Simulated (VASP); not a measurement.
# CaGeH4 (P4/nbm) in VASP: further runs

The runs below take CaGeH4 through single point, with PBE.

Program: VASP 6.6.1. These are calculated values, not measurements. Logs are shortened: lines on timing, memory, paths and dates and some standing lists are left out, and cuts for length are marked.

### Step 1. The cell of the first run

Symmetry: P4/nbm, No. 125, tetragonal system. The conventional cell has a = 4.896 Å, b = 4.896 Å, c = 6.189 Å, α = 90.00°, β = 90.00°, γ = 90.00°. Ca (site symmetry 422) has 8 H at 2.58 Å and 2 Ge at 3.09 Å and 4 Ca at 3.46 Å within 3.5 Å. Within 3.1 Å of Ge (site symmetry 422) lie 8 H at 2.31 Å and 2 Ca at 3.09 Å. H (site symmetry m) has 5 H at 1.96 to 2.67 Å and 2 Ge at 2.31 Å and 2 Ca at 2.58 Å within 2.7 Å.

### Step 2. Single point, PBE

INCAR reads:

```
SYSTEM = CaGeH4
ALGO = Normal ; EDIFF = 1E-6
ENCUT = 500 ; GGA = PE
GGA_COMPAT = .False. ; ISIF = 2
ISMEAR = 0 ; LASPH = .True.
LCHARG = .False. ; LREAL = .False.
LWAVE = .False. ; NBANDS = 40
NELM = 120 ; PREC = Accurate
SIGMA = 0.1
```

KPOINTS reads:

```
k-points
0
Gamma
  4 4 4
  0 0 0
```

POSCAR reads:

```
CaGeH4
1.0
    4.8961319986      0.0000000000      0.0000000000
    0.0000000000      4.8961319986      0.0000000000
    0.0000000000      0.0000000000      6.1885727217
Ca Ge H
2 2 8
Direct
    0.0000000000      0.0000000000      0.0000000000
    0.5000000000      0.5000000000      0.0000000000
    0.0000000000      0.0000000000      0.5000000000
    0.5000000000      0.5000000000      0.5000000000
    0.3581600000      0.8581600000      0.2835100000
    0.1418400000      0.3581600000      0.2835100000
    0.6418400000      0.1418400000      0.2835100000
    0.8581600000      0.6418400000      0.2835100000
    0.3581600000      0.1418400000      0.7164900000
    0.1418400000      0.6418400000      0.7164900000
    0.6418400000      0.8581600000      0.7164900000
    0.8581600000      0.3581600000      0.7164900000
```

Potentials or basis: VASP PAW PBE potentials, release 64 (Ca_sv, Ge_d, H).

Run with:

```
> cat potpaw_PBE.64/Ca_sv/POTCAR potpaw_PBE.64/Ge_d/POTCAR potpaw_PBE.64/H/POTCAR > POTCAR
> mpirun -np 1 vasp_std > vasp.out
```

OUTCAR:

```text
SYSTEM = CaGeH4
   EDIFF = 1E-6
   ENCUT = 500
   GGA = PE
   ISIF = 2
   ISMEAR = 0
   LASPH = .True.
   LREAL = .False.
   NELM = 120
   PREC = Accurate

 ion  position               nearest neighbor table
   1  0.000  0.000  0.000-
   2  0.500  0.500  0.000-
   3  0.000  0.000  0.500-
   4  0.500  0.500  0.500-
   5  0.358  0.858  0.284-
   6  0.142  0.358  0.284-
   7  0.642  0.142  0.284-
   8  0.858  0.642  0.284-
   9  0.358  0.142  0.716-
  10  0.142  0.642  0.716-
  11  0.642  0.858  0.716-
  12  0.858  0.358  0.716-

  LATTYP: Found a simple tetragonal cell.
 ALAT       =     4.8961319986
 C/A-ratio  =     1.2639717891

  Lattice vectors:

 A1 = (   4.8961319986,   0.0000000000,   0.0000000000)
 A2 = (   0.0000000000,   4.8961319986,   0.0000000000)
 A3 = (   0.0000000000,   0.0000000000,   6.1885727217)

Analysis of symmetry for initial positions (statically):
=====================================================================
 Subroutine PRICEL returns:
 Original cell was already a primitive cell.

 Routine SETGRP: Setting up the symmetry group for a
 simple tetragonal supercell.

 Subroutine GETGRP returns: Found 16 space group operations
 (whereof  8 operations were pure point group operations)
 out of a pool of 16 trial point group operations.

The static configuration has the point symmetry D_4 .
 The point group associated with its full space group is D_4h.

Analysis of symmetry for dynamics (positions and initial velocities):
=====================================================================
 Subroutine PRICEL returns:
 Original cell was already a primitive cell.

 Routine SETGRP: Setting up the symmetry group for a
 simple tetragonal supercell.

 Subroutine GETGRP returns: Found 16 space group operations
 (whereof  8 operations were pure point group operations)
 out of a pool of 16 trial point group operations.

The dynamic configuration has the point symmetry D_4 .
 The point group associated with its full space group is D_4h.

 Subroutine INISYM returns: Found 16 space group operations
 (whereof  8 operations are pure point group operations),
 and found     1 'primitive' translations

----------------------------------------------------------------------------------------

                                     Primitive cell

  volume of cell :     148.3531

  direct lattice vectors                    reciprocal lattice vectors
     4.896131999  0.000000000  0.000000000     0.204242860  0.000000000  0.000000000
     0.000000000  4.896131999  0.000000000     0.000000000  0.204242860  0.000000000
     0.000000000  0.000000000  6.188572722     0.000000000  0.000000000  0.161588147

  length of vectors
     4.896131999  4.896131999  6.188572722     0.204242860  0.204242860  0.161588147

  position of ions in fractional coordinates (direct lattice)
     0.000000000  0.000000000  0.000000000
     0.500000000  0.500000000  0.000000000
     0.000000000  0.000000000  0.500000000
     0.500000000  0.500000000  0.500000000
     0.358160000  0.858160000  0.283510000
     0.141840000  0.358160000  0.283510000
     0.641840000  0.141840000  0.283510000
     0.858160000  0.641840000  0.283510000
     0.358160000  0.141840000  0.716490000
     0.141840000  0.641840000  0.716490000
     0.641840000  0.858160000  0.716490000
     0.858160000  0.358160000  0.716490000

  ion indices of the primitive-cell ions
   primitive index   ion index
                 1           1
                 2           2
                 3           3
                 4           4
                 5           5
                 6           6
                 7           7
                 8           8
                 9           9
                10          10
                11          11
                12          12

----------------------------------------------------------------------------------------

 KPOINTS: k-points

Automatic generation of k-mesh.
 Grid dimensions read from file:
 generate k-points for:    4    4    4

 Generating k-lattice:

  Cartesian coordinates                     Fractional coordinates (reciprocal lattice)
     0.051060715  0.000000000  0.000000000     0.250000000  0.000000000  0.000000000
     0.000000000  0.051060715  0.000000000     0.000000000  0.250000000  0.000000000
     0.000000000  0.000000000  0.040397037     0.000000000  0.000000000  0.250000000

  Length of vectors
     0.051060715  0.051060715  0.040397037

  Shift w.r.t. Gamma in fractional coordinates (k-lattice)
     0.000000000  0.000000000  0.000000000

 Subroutine IBZKPT returns following result:
 ===========================================

 Found     18 irreducible k-points:

 Following reciprocal coordinates:
            Coordinates               Weight
  0.000000  0.000000  0.000000      1.000000
  0.250000  0.000000  0.000000      4.000000
  0.500000  0.000000  0.000000      2.000000
  0.250000  0.250000  0.000000      4.000000
  0.500000  0.250000  0.000000      4.000000
  0.500000  0.500000  0.000000      1.000000
[... 10 lines left out ...]
  0.500000  0.250000  0.500000      4.000000
  0.500000  0.500000  0.500000      1.000000
   k-points           NKPTS =     18   k-points in BZ     NKDIM =     18   number of bands    NBANDS=     40
   number of dos      NEDOS =    301   number of ions     NIONS =     12
   total plane-waves  NPLWV =  62208
   dimension x,y,z NGX =    36 NGY =   36 NGZ =   48
   dimension x,y,z NGXF=    72 NGYF=   72 NGZF=   96
   ions per type =               2   2   8
   NGX,Y,Z   is equivalent  to a cutoff of  12.22, 12.22, 12.89 a.u.
   NGXF,Y,Z  is equivalent  to a cutoff of  24.45, 24.45, 25.79 a.u.
 SYSTEM =  CaGeH4
   PREC   = accura    normal or accurate (medium, high low for compatibility)
   ISTART =      0    job   : 0-new  1-cont  2-samecut
   ICHARG =      2    charge: 1-file 2-atom 10-const
   ISPIN  =      1    spin polarized calculation?
   LNONCOLLINEAR =      F non collinear calculations
   LSORBIT =      F    spin-orbit coupling
   LASPH  =      T    aspherical Exc in radial PAW
   ENCUT  =  500.0 eV  36.75 Ry    6.06 a.u.   8.93  8.93 11.28*2*pi/ulx,y,z
   NELM   =    120;   NELMIN=  2; NELMDL= -5     # of ELM steps
   EDIFF  = 0.1E-05   stopping-criterion for ELM
   LREAL  =      F    real-space projection
   EDIFFG = 0.1E-04   stopping-criterion for IOM
   NSW    =      0    number of steps for IOM
   IBRION =     -1    ionic relax: 0-MD 1-quasi-New 2-CG
   NFREE  =      0    steps in history (QN), initial steepest desc. (CG)
   ISIF   =      2    stress and relaxation
   ISYM   =      2    0-nonsym 1-usesym 2-fastsym
   POTIM  = 0.5000    time-step for ionic-motion
   TEBEG  =    0.0;   TEEND  =   0.0 temperature during run
   PSTRESS=    0.0 pullay stress
   NELECT =      56.0000    total number of electrons
   NUPDOWN=      -1.0000    fix difference up-down
   EMIN   =  10.00;   EMAX   =-10.00  energy-range for DOS
   EFERMI =   0.00;   METHOD = LEGACY
   ISMEAR =     0;   SIGMA  =   0.10  broadening in eV -4-tet -1-fermi 0-gaus
   EFERMI_NEDOS =   21; number of points for ismear=-14 and -15
   IALGO  =     38    algorithm
   IMIX   =      4    mixing-type and parameters
     AMIX     =   0.40;   BMIX     =  1.00
     AMIX_MAG =   1.60;   BMIX_MAG =  1.00
  volume/ion in A,a.u.               =      12.36        83.43
  Fermi-wavevector in a.u.,A,eV,Ry     =   1.183147  2.235823 19.045926  1.399836
  Thomas-Fermi vector in A             =   2.319387
   LORBIT       =      0    0 simple, 1 ext, 2 COOP (PROOUT), +10 PAW based schemes
   GGA     = PE    functional components
   LHFCALC =     F    Hartree Fock is set to
   AEXX    =    0.0000 exact exchange contribution
   IVDW    =     0    specifies the selected vdW correction
   LEPSILON=     F    determine dielectric tensor
   LRPA    =     F    only Hartree local field effects (RPA)
 non-spin polarized calculation
 Gauss-broadening in eV      SIGMA  =   0.10
  energy-cutoff  :      500.00
  volume of cell :      148.35
 maximum number of plane-waves:      3792
 NGX is ok and might be reduce to    36

 number of electron      56.0000000 magnetization

 Free energy of the ion-electron system (eV)
  ---------------------------------------------------
  ext. energy  EPLUGINS =         0.00000000
  ---------------------------------------------------
  free energy    TOTEN  =       -35.74777259 eV

  energy without entropy =      -35.73592146  energy(sigma->0) =      -35.74184702

 E-fermi :   2.5650     XC(G=0):  -9.1549

 val. band max:        2.5310038925   @ k =   0.2500   0.2500   0.5000
 cond. band min:       2.5823836426   @ k =   0.2500   0.0000   0.5000
 fundamental gap:      0.0513797501
 Fermi energy:         2.5649804074

 k-point     1 :       0.0000    0.0000    0.0000
  band No.  band energies     occupation
      1     -38.8654      2.00000
      2     -38.8217      2.00000
      3     -22.5336      2.00000
      4     -22.5238      2.00000
      5     -22.5110      2.00000
      6     -22.5105      2.00000
[... 32 lines left out ...]
     39       6.7312      0.00000
     40       6.7313      0.00000

 k-point     2 :       0.2500    0.0000    0.0000
  band No.  band energies     occupation
      1     -38.8590      2.00000
      2     -38.8281      2.00000
      3     -22.5289      2.00000
      4     -22.5217      2.00000
      5     -22.5123      2.00000
      6     -22.5093      2.00000
[... 677 lines left out ...]
     39       6.9586      0.00000
     40       6.9589      0.00000

 k-point    18 :       0.5000    0.5000    0.5000
  band No.  band energies     occupation
      1     -38.8432      2.00000
      2     -38.8432      2.00000
      3     -22.5226      2.00000
      4     -22.5226      2.00000
      5     -22.5165      2.00000
      6     -22.5165      2.00000
[... 32 lines left out ...]
     39       7.0664      0.00000
     40       7.0664      0.00000

------------------------ aborting loop because EDIFF is reached ----------------------------------------

  FORCE on cell =-STRESS in cart. coord.  units (eV):
  Direction    XX          YY          ZZ          XY          YZ          ZX
  --------------------------------------------------------------------------------------
  -------------------------------------------------------------------------------------
  Total       -1.9800004     -1.9800004    -12.7867961      0.0000000     -0.0000000      0.0000000
  in kB      -21.3835161    -21.3835161   -138.0942475      0.0000000     -0.0000000      0.0000000
  external PRESSURE =     -60.2870932 kB  Pullay stress =       0.0000000 kB

 VOLUME and BASIS-vectors are now :
 -----------------------------------------------------------------------------
  energy-cutoff  :      500.00
  volume of cell :      148.35
      direct lattice vectors                 reciprocal lattice vectors
     4.896131999  0.000000000  0.000000000     0.204242860  0.000000000  0.000000000
     0.000000000  4.896131999  0.000000000     0.000000000  0.204242860  0.000000000
     0.000000000  0.000000000  6.188572722     0.000000000  0.000000000  0.161588147

 POSITION                                       TOTAL-FORCE (eV/Angst)
 -----------------------------------------------------------------------------------
      0.00000      0.00000      0.00000         0.000000      0.000000      0.000000
      2.44807      2.44807      0.00000         0.000000      0.000000      0.000000
      0.00000      0.00000      3.09429         0.000000      0.000000      0.000000
      2.44807      2.44807      3.09429         0.000000      0.000000      0.000000
      1.75360      4.20166      1.75452        -0.469297     -0.469297     -0.153397
      0.69447      1.75360      1.75452         0.469297     -0.469297     -0.153397
      3.14253      0.69447      1.75452         0.469297      0.469297     -0.153397
      4.20166      3.14253      1.75452        -0.469297      0.469297     -0.153397
      1.75360      0.69447      4.43405        -0.469297      0.469297      0.153397
      0.69447      3.14253      4.43405         0.469297      0.469297      0.153397
      3.14253      4.20166      4.43405         0.469297     -0.469297      0.153397
      4.20166      1.75360      4.43405        -0.469297     -0.469297      0.153397
 -----------------------------------------------------------------------------------
    total drift:                                0.000000      0.000000      0.000000

  FREE ENERGIE OF THE ION-ELECTRON SYSTEM (eV)
  ---------------------------------------------------
  free  energy   TOTEN  =       -35.7477725933 eV

  energy  without entropy=      -35.7359214565  energy(sigma->0) =      -35.74184702
```

It took 76 s on 1 thread of Intel Xeon 6975P-C (Granite Rapids), shared host; peak memory 0.27 GiB.

Results:

```
Free energy            : -35.7478 eV
Pressure               : -6.0 GPa
Largest force          : 0.681 eV/Å
Band gap on the k mesh : zero (bands 28 and 29 overlap by 1.66 eV)
```

Forces in eV/Å, atoms in the order of the input:
```
Ca   0.000  0.000  0.000
Ca   0.000  0.000  0.000
Ge   0.000  0.000  0.000
Ge   0.000  0.000  0.000
H   -0.469 -0.469 -0.153
H    0.469 -0.469 -0.153
H    0.469  0.469 -0.153
H   -0.469  0.469 -0.153
H   -0.469  0.469  0.153
H    0.469  0.469  0.153
H    0.469 -0.469  0.153
H   -0.469 -0.469  0.153
```

Levels at points of the mesh, in eV from the Fermi level:
```csv
k point,band 24,band 25,band 26,band 27,band 28,band 29,band 30,band 31,band 32,band 33
"(0.00, 0.00, 0.00)",-3.15,-3.04,-1.79,-1.79,-1.76,0.43,1.80,1.95,2.30,2.30
"(0.50, 0.00, 0.00)",-3.52,-2.70,-2.70,-0.79,-0.79,0.59,0.59,1.39,1.39,2.54
"(0.50, 0.50, 0.00)",-3.74,-3.00,-3.00,-0.55,-0.55,1.08,1.08,3.02,3.02,3.20
"(0.00, 0.00, 0.50)",-2.50,-2.47,-1.49,-1.49,-1.10,-0.64,-0.22,1.54,2.26,2.26
"(0.50, 0.00, 0.50)",-3.23,-2.82,-2.82,-0.57,-0.57,0.19,0.19,2.28,2.28,2.70
"(0.50, 0.50, 0.50)",-3.81,-3.78,-3.78,1.02,1.02,1.22,1.22,1.64,1.64,3.00
```

Caveat: the stress differs along the axes, from -14 to -2 GPa.

### Step 3. Single point, PBE

This run uses another cell than the first one, of 11.59 Å³/atom.

INCAR reads:

```
ALGO     = Normal         # electronic algorithm
EDIFF    = 1E-6           # SCF threshold, eV
ENCUT    = 500            # plane-wave cutoff, eV
GGA      = PE             # functional
GGA_COMPAT= False        
ISIF     = 2              # what is computed and relaxed
ISMEAR   = 0              # smearing method
LASPH    = True           # aspherical terms in the spheres
LCHARG   = True           # write CHGCAR
LELF     = True           # ELF
LREAL    = False          # projectors in reciprocal space
LVHAR    = True         
LWAVE    = False          # write WAVECAR
NBANDS   = 40             # bands
NELM     = 120            # most SCF steps
PREC     = Accurate       # precision mode
SIGMA    = 0.1            # smearing width, eV
```

KPOINTS reads:

```
k-points
0
Gamma
  4 4 4
```

POSCAR reads:

```
CaGeH4
1.0
    4.9895111788      0.0000000000      0.0000000000
    0.0000000000      4.9895111788      0.0000000000
    0.0000000000      0.0000000000      5.5867510267
Ca Ge H
2 2 8
Direct
    0.0000000000      0.0000000000      0.0000000000
    0.5000000000      0.5000000000      0.0000000000
    0.0000000000      0.0000000000      0.5000000000
    0.5000000000      0.5000000000      0.5000000000
    0.2856909321      0.7856909321      0.2800412506
    0.2143090679      0.2856909321      0.2800412506
    0.7143090679      0.2143090679      0.2800412506
    0.7856909321      0.7143090679      0.2800412506
    0.2856909321      0.2143090679      0.7199587494
    0.2143090679      0.7143090679      0.7199587494
    0.7143090679      0.7856909321      0.7199587494
    0.7856909321      0.2856909321      0.7199587494
```

Potentials or basis: VASP PAW PBE potentials, release 64 (Ca_sv, Ge_d, H).

Run with:

```
> cat potpaw_PBE.64/Ca_sv/POTCAR potpaw_PBE.64/Ge_d/POTCAR potpaw_PBE.64/H/POTCAR > POTCAR
> mpirun -np 1 vasp_std > vasp.out
```

It took 69 s on 1 thread of Intel Xeon 6975P-C (Granite Rapids), shared host; peak memory 0.26 GiB.

The run converged. Its results:

* Free energy: -37.7128 eV
* Pressure: -0.1 GPa
* Largest force: 0.008 eV/Å
* Band gap on the k mesh: zero (bands 28 and 29 overlap by 1.38 eV)

Forces on the atoms (eV/Å):
```
Ca   0.000  0.000  0.000
Ca   0.000  0.000  0.000
Ge   0.000  0.000  0.000
Ge   0.000  0.000  0.000
H   -0.003 -0.003  0.007
H    0.003 -0.003  0.007
H    0.003  0.003  0.007
H   -0.003  0.003  0.007
H   -0.003  0.003 -0.007
H    0.003  0.003 -0.007
H    0.003 -0.003 -0.007
H   -0.003 -0.003 -0.007
```

Levels at points of the mesh, in eV from the Fermi level:
```tsv
k point	band 26	band 27	band 28	band 29	band 30	band 31
(0.00, 0.00, 0.00)	-2.27	-1.96	-0.91	0.28	1.93	1.95
(0.50, 0.00, 0.00)	-2.98	-1.59	-1.59	1.13	1.13	1.98
(0.50, 0.50, 0.00)	-3.34	-1.00	-1.00	2.27	2.27	2.88
(0.00, 0.00, 0.50)	-1.37	-1.31	-1.31	0.27	0.62	1.31
(0.50, 0.00, 0.50)	-2.78	-1.70	-1.70	0.48	0.48	3.33
(0.50, 0.50, 0.50)	-3.21	0.78	0.78	1.09	1.09	2.17
```

The gap in the log of VASP goes by the Fermi energy; the results here count the filled bands.